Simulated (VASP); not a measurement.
# Ti36H (a cell with a defect) in VASP: single point with PBE

Aim: the single point of Ti36H (a cell with a defect) with PBE.

Everything below comes from runs of VASP 6.6.1. Logs are shortened: lines on timing, memory, paths and dates and some standing lists are left out, and cuts for length are marked.

## Step 1: The cell of the first run

The cell holds a defect, 37 atoms: a = 8.818 Å, b = 8.818 Å, c = 9.297 Å, α = 90.00°, β = 90.00°, γ = 120.00°.

## Step 2: Single point, PBE

Input file INCAR:

```
SYSTEM = Ti36H
PREC = Accurate ; ENCUT = 400
EDIFF = 1E-6 ; ISMEAR = 1
SIGMA = 0.1 ; LREAL = Auto
LASPH = .TRUE. ; NELM = 120
ALGO = Normal ; ISIF = 2
LWAVE = .FALSE. ; LCHARG = .TRUE.
GGA = PE ; LELF = .TRUE.
LVHAR = .TRUE. ; NBANDS = 240
GGA_COMPAT = .FALSE.
```

Input file KPOINTS:

```
Automatic mesh
0
G
  1 1 1
  0 0 0
```

Input file POSCAR:

```
Ti36H
1.0
    8.8180724700      0.0000000900      0.0000000000
   -4.4090363100      7.6366747300      0.0000000000
    0.0000000000      0.0000000000      9.2970418700
Ti H
36 1
Direct
    0.1097051108      0.2219465998      0.1225557565
    0.2211065853      0.1094574549      0.3767766187
    0.1106385785      0.2218761503      0.6243244982
    0.2223725046      0.1114753489      0.8759118345
    0.1097147157      0.5540272618      0.1225441399
    0.2146100896      0.4409256777      0.3777598347
    0.1106147193      0.5554269548      0.6243314896
    0.2205852277      0.4431919782      0.8743622018
    0.1108531006      0.8885866205      0.1241797140
    0.2210956658      0.7787970799      0.3767457487
    0.1108243349      0.8887268648      0.6253906437
    0.2223934933      0.7766722022      0.8758906450
    0.4453724777      0.2218969669      0.1225229504
    0.5560134292      0.1115766980      0.3759986293
    0.4441480535      0.2219019429      0.6242774940
    0.5552633844      0.1105195625      0.8748351480
    0.4442008618      0.5551760563      0.1168045724
    0.5590934702      0.4408815445      0.3776544248
    0.4441544299      0.5554537950      0.6273456742
    0.5558722908      0.4431871292      0.8743022903
    0.4453625575      0.8896466329      0.1225632858
    0.5590208246      0.7853106439      0.3777911350
    0.4441287960      0.8889586371      0.6243461180
    0.5558750858      0.7784825412      0.8743759697
    0.7775036692      0.2218765353      0.1229836346
    0.8883425069      0.1115841581      0.3760208945
    0.7774845320      0.2220936455      0.6241705782
    0.8885282090      0.1105219156      0.8748726868
    0.7775183583      0.5540356346      0.1225207992
    0.8883280466      0.4438718474      0.3759828179
    0.7776755873      0.5554135903      0.6242850233
    0.8885293542      0.4437866008      0.8748089031
    0.7774476521      0.8896660091      0.1225733966
    0.8904651574      0.7787940603      0.3767575804
    0.7777224565      0.8889511692      0.6243449348
    0.8875663940      0.7766821463      0.8759066716
    0.4442526678      0.5556777145      0.3207570797
```

Potentials or basis: VASP PAW PBE potentials, release 64 (Ti_sv, H).

Launch:

```console
cat potpaw_PBE.64/Ti_sv/POTCAR potpaw_PBE.64/H/POTCAR > POTCAR
mpirun -np 1 vasp_gam > vasp.out
```

OUTCAR:

```text
SYSTEM = Ti36H
   PREC = Accurate
   ENCUT = 400
   EDIFF = 1E-6
   ISMEAR = 1
   LREAL = Auto
   LASPH = .TRUE.
   NELM = 120
   ISIF = 2
   GGA = PE

 ion  position               nearest neighbor table
   1  0.110  0.222  0.123-  28 2.86   4 2.86   8 2.86  26 2.90   6 2.90   2 2.92
   2  0.221  0.109  0.377-  11 2.86   3 2.86  15 2.86   9 2.89  34 2.92  10 2.92   1 2.92  13 2.92

   3  0.111  0.222  0.624-   6 2.84   2 2.86  26 2.87   8 2.87  28 2.88   4 2.89
   4  0.222  0.111  0.876-  13 2.86   1 2.86   9 2.87  11 2.88  15 2.89   3 2.89
   5  0.110  0.554  0.123-  12 2.85  32 2.86   8 2.86   6 2.90  30 2.90
   6  0.215  0.441  0.378-  37 1.83   7 2.84   3 2.84  30 2.89  26 2.89   5 2.90   1 2.90  19 2.91

   7  0.111  0.555  0.624-   6 2.84  10 2.87  30 2.87   8 2.88  32 2.88  12 2.89
   8  0.221  0.443  0.874-  17 2.83   1 2.86  19 2.86   5 2.86   3 2.87   7 2.88
   9  0.111  0.889  0.124-   4 2.87  36 2.87  12 2.87  10 2.89  34 2.89   2 2.89
  10  0.221  0.779  0.377-  11 2.86  23 2.86   7 2.87   9 2.89  34 2.92   2 2.92  21 2.92
  11  0.111  0.889  0.625-  10 2.86  34 2.86   2 2.86   4 2.88  36 2.89  12 2.89
  12  0.222  0.777  0.876-   5 2.85  21 2.86   9 2.87   7 2.89  23 2.89  11 2.89
  13  0.445  0.222  0.123-   4 2.86  16 2.86  20 2.86  14 2.90  18 2.90   2 2.92
  14  0.556  0.112  0.376-  27 2.86  15 2.86  23 2.87  18 2.89  22 2.89  25 2.90  13 2.90  21 2.90

  15  0.444  0.222  0.624-  18 2.84   2 2.86  14 2.86  20 2.87  16 2.88   4 2.89
  16  0.555  0.111  0.875-  21 2.85  13 2.86  25 2.86  23 2.88  27 2.88  15 2.88
  17  0.444  0.555  0.117-  37 1.90  24 2.83   8 2.83  20 2.83
  18  0.559  0.441  0.378-  37 1.83  31 2.84  15 2.84  30 2.89  14 2.89  29 2.90  13 2.90  19 2.91

  19  0.444  0.555  0.627-  24 2.86   8 2.86  20 2.86   6 2.91  18 2.91  22 2.91
  20  0.556  0.443  0.874-  17 2.83  13 2.86  29 2.86  19 2.86  15 2.87  31 2.88
  21  0.445  0.890  0.123-  16 2.85  12 2.86  24 2.86  22 2.90  14 2.90  10 2.92
  22  0.559  0.785  0.378-  37 1.83  23 2.84  35 2.84  14 2.89  26 2.89  21 2.90  33 2.90  19 2.91

  23  0.444  0.889  0.624-  22 2.84  10 2.86  14 2.87  24 2.88  16 2.88  12 2.89
  24  0.556  0.778  0.874-  17 2.83  19 2.86  33 2.86  21 2.86  35 2.88  23 2.88
  25  0.778  0.222  0.123-  32 2.86  16 2.86  28 2.86  26 2.90  14 2.90  30 2.90
  26  0.888  0.112  0.376-  27 2.86   3 2.87  35 2.87  22 2.89   6 2.89  25 2.90   1 2.90  33 2.90

  27  0.777  0.222  0.624-  26 2.86  14 2.86  30 2.86  32 2.88  16 2.88  28 2.88
  28  0.889  0.111  0.875-  33 2.85   1 2.86  25 2.86  35 2.88   3 2.88  27 2.88
  29  0.778  0.554  0.123-  36 2.85  32 2.86  20 2.86  30 2.90  18 2.90
  30  0.888  0.444  0.376-  27 2.86  31 2.87   7 2.87  18 2.89   6 2.89  29 2.90  25 2.90   5 2.90

  31  0.778  0.555  0.624-  18 2.84  34 2.86  30 2.87  20 2.88  32 2.88  36 2.89
  32  0.889  0.444  0.875-   5 2.86  29 2.86  25 2.86  27 2.88   7 2.88  31 2.88
  33  0.777  0.890  0.123-  28 2.85  36 2.86  24 2.86  22 2.90  26 2.90  34 2.92
  34  0.890  0.779  0.377-  11 2.86  35 2.86  31 2.86   9 2.89  10 2.92   2 2.92  33 2.92
  35  0.778  0.889  0.624-  22 2.84  34 2.86  26 2.87  24 2.88  28 2.88  36 2.89
  36  0.888  0.777  0.876-  29 2.85  33 2.86   9 2.87  31 2.89  11 2.89  35 2.89
  37  0.444  0.556  0.321-  18 1.83   6 1.83  22 1.83  17 1.90

  LATTYP: Found a hexagonal cell.
 ALAT       =     8.8180724700
 C/A-ratio  =     1.0543167911

  Lattice vectors:

 A1 = (   8.8180724700,   0.0000000900,   0.0000000000)
 A2 = (  -4.4090363100,   7.6366747300,   0.0000000000)
 A3 = (   0.0000000000,   0.0000000000,   9.2970418700)

Analysis of symmetry for initial positions (statically):
=====================================================================
 Subroutine PRICEL returns:
 Original cell was already a primitive cell.

 Routine SETGRP: Setting up the symmetry group for a
 hexagonal supercell.

 Subroutine GETGRP returns: Found  1 space group operations
 (whereof  1 operations were pure point group operations)
 out of a pool of 24 trial point group operations.

The static configuration has the point symmetry C_1 .

Analysis of symmetry for dynamics (positions and initial velocities):
=====================================================================
 Subroutine PRICEL returns:
 Original cell was already a primitive cell.

 Routine SETGRP: Setting up the symmetry group for a
 hexagonal supercell.

 Subroutine GETGRP returns: Found  1 space group operations
 (whereof  1 operations were pure point group operations)
 out of a pool of 24 trial point group operations.

The dynamic configuration has the point symmetry C_1 .

 Subroutine INISYM returns: Found  1 space group operations
 (whereof  1 operations are pure point group operations),
 and found     1 'primitive' translations

----------------------------------------------------------------------------------------

                                     Primitive cell

  volume of cell :     626.0698

  direct lattice vectors                    reciprocal lattice vectors
     8.818072470  0.000000090  0.000000000     0.113403467  0.065473524  0.000000000
    -4.409036310  7.636674730  0.000000000    -0.000000001  0.130947046  0.000000000
     0.000000000  0.000000000  9.297041870     0.000000000  0.000000000  0.107561095

  length of vectors
     8.818072470  8.818072472  9.297041870     0.130947046  0.130947046  0.107561095

  position of ions in fractional coordinates (direct lattice)
     0.109705111  0.221946600  0.122555756
     0.221106585  0.109457455  0.376776619
     0.110638579  0.221876150  0.624324498
     0.222372505  0.111475349  0.875911835
     0.109714716  0.554027262  0.122544140
     0.214610090  0.440925678  0.377759835
[... 29 lines left out ...]
     0.887566394  0.776682146  0.875906672
     0.444252668  0.555677714  0.320757080

  ion indices of the primitive-cell ions
   primitive index   ion index
                 1           1
                 2           2
                 3           3
                 4           4
                 5           5
                 6           6
[... 29 lines left out ...]
                36          36
                37          37

----------------------------------------------------------------------------------------

 KPOINTS: Automatic mesh

Automatic generation of k-mesh.
 Grid dimensions read from file:
 generate k-points for:    1    1    1

 Generating k-lattice:

  Cartesian coordinates                     Fractional coordinates (reciprocal lattice)
     0.113403467  0.065473524  0.000000000     1.000000000  0.000000000  0.000000000
    -0.000000001  0.130947046  0.000000000     0.000000000  1.000000000  0.000000000
     0.000000000  0.000000000  0.107561095     0.000000000  0.000000000  1.000000000

  Length of vectors
     0.130947046  0.130947046  0.107561095

  Shift w.r.t. Gamma in fractional coordinates (k-lattice)
     0.000000000  0.000000000  0.000000000

 Subroutine IBZKPT returns following result:
 ===========================================

 Found      1 irreducible k-points:

 Following reciprocal coordinates:
            Coordinates               Weight
  0.000000  0.000000  0.000000      1.000000
   k-points           NKPTS =      1   k-points in BZ     NKDIM =      1   number of bands    NBANDS=    240
   number of dos      NEDOS =    301   number of ions     NIONS =     37
   total plane-waves  NPLWV = 230400
   dimension x,y,z NGX =    60 NGY =   60 NGZ =   64
   dimension x,y,z NGXF=   120 NGYF=  120 NGZF=  128
   ions per type =              36   1
   NGX,Y,Z   is equivalent  to a cutoff of  11.31, 11.31, 11.44 a.u.
   NGXF,Y,Z  is equivalent  to a cutoff of  22.62, 22.62, 22.89 a.u.
 SYSTEM =  Ti36H
   PREC   = accura    normal or accurate (medium, high low for compatibility)
   ISTART =      0    job   : 0-new  1-cont  2-samecut
   ICHARG =      2    charge: 1-file 2-atom 10-const
   ISPIN  =      1    spin polarized calculation?
   LNONCOLLINEAR =      F non collinear calculations
   LSORBIT =      F    spin-orbit coupling
   LASPH  =      T    aspherical Exc in radial PAW
   ENCUT  =  400.0 eV  29.40 Ry    5.42 a.u.  14.38 14.38 15.16*2*pi/ulx,y,z
   NELM   =    120;   NELMIN=  2; NELMDL= -5     # of ELM steps
   EDIFF  = 0.1E-05   stopping-criterion for ELM
   LREAL  =      T    real-space projection
   EDIFFG = 0.1E-04   stopping-criterion for IOM
   NSW    =      0    number of steps for IOM
   IBRION =     -1    ionic relax: 0-MD 1-quasi-New 2-CG
   NFREE  =      0    steps in history (QN), initial steepest desc. (CG)
   ISIF   =      2    stress and relaxation
   ISYM   =      2    0-nonsym 1-usesym 2-fastsym
   POTIM  = 0.5000    time-step for ionic-motion
   TEBEG  =    0.0;   TEEND  =   0.0 temperature during run
   PSTRESS=    0.0 pullay stress
   NELECT =     433.0000    total number of electrons
   NUPDOWN=      -1.0000    fix difference up-down
   EMIN   =  10.00;   EMAX   =-10.00  energy-range for DOS
   EFERMI =   0.00;   METHOD = LEGACY
   ISMEAR =     1;   SIGMA  =   0.10  broadening in eV -4-tet -1-fermi 0-gaus
   EFERMI_NEDOS =   21; number of points for ismear=-14 and -15
   IALGO  =     38    algorithm
   IMIX   =      4    mixing-type and parameters
     AMIX     =   0.40;   BMIX     =  1.00
     AMIX_MAG =   1.60;   BMIX_MAG =  1.00
  volume/ion in A,a.u.               =      16.92       114.19
  Fermi-wavevector in a.u.,A,eV,Ry     =   1.447760  2.735870 28.517931  2.096009
  Thomas-Fermi vector in A             =   2.565678
   LORBIT       =      0    0 simple, 1 ext, 2 COOP (PROOUT), +10 PAW based schemes
   GGA     = PE    functional components
   LHFCALC =     F    Hartree Fock is set to
   AEXX    =    0.0000 exact exchange contribution
   IVDW    =     0    specifies the selected vdW correction
   LEPSILON=     F    determine dielectric tensor
   LRPA    =     F    only Hartree local field effects (RPA)
 non-spin polarized calculation
 Methfessel and Paxton  Order N= 1 SIGMA  =   0.10
  energy-cutoff  :      400.00
  volume of cell :      626.07
 maximum number of plane-waves:      5689
 NGX is ok and might be reduce to    60

 number of electron     433.0000023 magnetization

 Free energy of the ion-electron system (eV)
  ---------------------------------------------------
  ext. energy  EPLUGINS =         0.00000000
  ---------------------------------------------------
  free energy    TOTEN  =      -287.02895340 eV

  energy without entropy =     -287.03716572  energy(sigma->0) =     -287.03169084

 E-fermi :   8.3299     XC(G=0): -11.5056

 val. band max:        8.1632228651   @ k =   0.0000   0.0000   0.0000
 cond. band min:       8.3326704968   @ k =   0.0000   0.0000   0.0000
 fundamental gap:      0.1694476317
 Fermi energy:         8.3299376998

 k-point     1 :       0.0000    0.0000    0.0000
  band No.  band energies     occupation
      1     -48.5107      2.00000
      2     -48.4671      2.00000
      3     -48.4671      2.00000
      4     -48.4579      2.00000
      5     -48.4219      2.00000
      6     -48.4118      2.00000
[... 220 lines left out ...]
    227       8.9101     -0.00000
    228       8.9137     -0.00000
 [bands above 228 left out]

------------------------ aborting loop because EDIFF is reached ----------------------------------------

  FORCE on cell =-STRESS in cart. coord.  units (eV):
  Direction    XX          YY          ZZ          XY          YZ          ZX
  --------------------------------------------------------------------------------------
  -------------------------------------------------------------------------------------
  Total       -3.4222430     -3.4229952     -9.5966088     -0.0037509     -0.0013702     -0.0021812
  in kB       -8.7578736     -8.7597987    -24.5587144     -0.0095989     -0.0035064     -0.0055820
  external PRESSURE =     -14.0254622 kB  Pullay stress =       0.0000000 kB

 VOLUME and BASIS-vectors are now :
 -----------------------------------------------------------------------------
  energy-cutoff  :      400.00
  volume of cell :      626.07
      direct lattice vectors                 reciprocal lattice vectors
     8.818072470  0.000000090  0.000000000     0.113403467  0.065473524  0.000000000
    -4.409036310  7.636674730  0.000000000    -0.000000001  0.130947046  0.000000000
     0.000000000  0.000000000  9.297041870     0.000000000  0.000000000  0.107561095

 POSITION                                       TOTAL-FORCE (eV/Angst)
 -----------------------------------------------------------------------------------
     -0.01118      1.69493      1.13941        -0.002277      0.000442      0.004067
      1.46713      0.83589      3.50291         0.000204      0.004876      0.001452
     -0.00264      1.69440      5.80437        -0.001441     -0.001924     -0.003352
      1.46940      0.85130      8.14339         0.000270      0.000054      0.002494
     -1.47525      4.23093      1.13930        -0.001421     -0.001556      0.004516
     -0.05161      3.36721      3.51205        -0.019570     -0.013652     -0.003227
[... 29 lines left out ...]
      4.40220      5.93127      8.14334         0.000644      0.000453      0.003312
      1.46745      4.24353      2.98209        -0.000997     -0.000037      0.003210
 -----------------------------------------------------------------------------------
    total drift:                                0.000690      0.001633      0.004103

  FREE ENERGIE OF THE ION-ELECTRON SYSTEM (eV)
  ---------------------------------------------------
  free  energy   TOTEN  =      -287.0289533976 eV

  energy  without entropy=     -287.0371657241  energy(sigma->0) =     -287.03169084
```

Run time: 4.1 min. Hardware: 1 thread of Intel Xeon (Emerald Rapids), shared host; peak memory 0.53 GiB.

What came out:

```
Free energy            : -287.0290 eV
Pressure               : -1.4 GPa
Largest force          : 0.025 eV/Å
Band gap on the k mesh : zero (an odd number of electrons rules out a gap without spin polarisation)
```

Forces in eV/Å, atoms in the order of the input:
```
Ti  -0.002  0.000  0.004
Ti   0.000  0.005  0.001
Ti  -0.001 -0.002 -0.003
Ti   0.000  0.000  0.002
Ti  -0.001 -0.002  0.005
Ti  -0.020 -0.014 -0.003
Ti  -0.003  0.000 -0.003
Ti   0.007  0.002 -0.001
Ti   0.001 -0.001 -0.009
Ti   0.001 -0.001  0.003
Ti   0.000 -0.001 -0.007
Ti  -0.002  0.002  0.005
Ti   0.002  0.002  0.004
Ti  -0.001 -0.002  0.006
Ti   0.001 -0.003 -0.002
Ti   0.001  0.000  0.003
Ti  -0.001  0.001 -0.014
Ti   0.019 -0.012  0.002
Ti   0.003 -0.003 -0.013
Ti  -0.006  0.003  0.001
Ti   0.001  0.002  0.005
Ti   0.001  0.025 -0.005
Ti   0.000  0.002 -0.004
Ti   0.001 -0.005 -0.001
Ti   0.000 -0.001 -0.001
Ti   0.001 -0.001  0.006
Ti   0.002 -0.001 -0.001
Ti  -0.002  0.000  0.002
Ti   0.000 -0.003  0.004
Ti   0.000  0.002  0.006
Ti   0.003  0.002 -0.002
Ti   0.000 -0.001  0.004
Ti  -0.002  0.002  0.005
Ti  -0.003 -0.002  0.002
Ti   0.000  0.002 -0.005
Ti   0.001  0.000  0.003
H   -0.001  0.000  0.003
```

Levels at points of the mesh, in eV from the Fermi level:
```
           k point  band 213  band 214  band 215  band 216  band 217  band 218  band 219  band 220
(0.00, 0.00, 0.00)     -0.29     -0.18     -0.17     -0.17      0.00      0.16      0.22      0.22
```

Caveat: the k points lie up to 0.82 Å⁻¹ apart, too coarse for converged energies and pressures of a metal.

The gap in the log of VASP goes by the Fermi energy; the results here count the filled bands.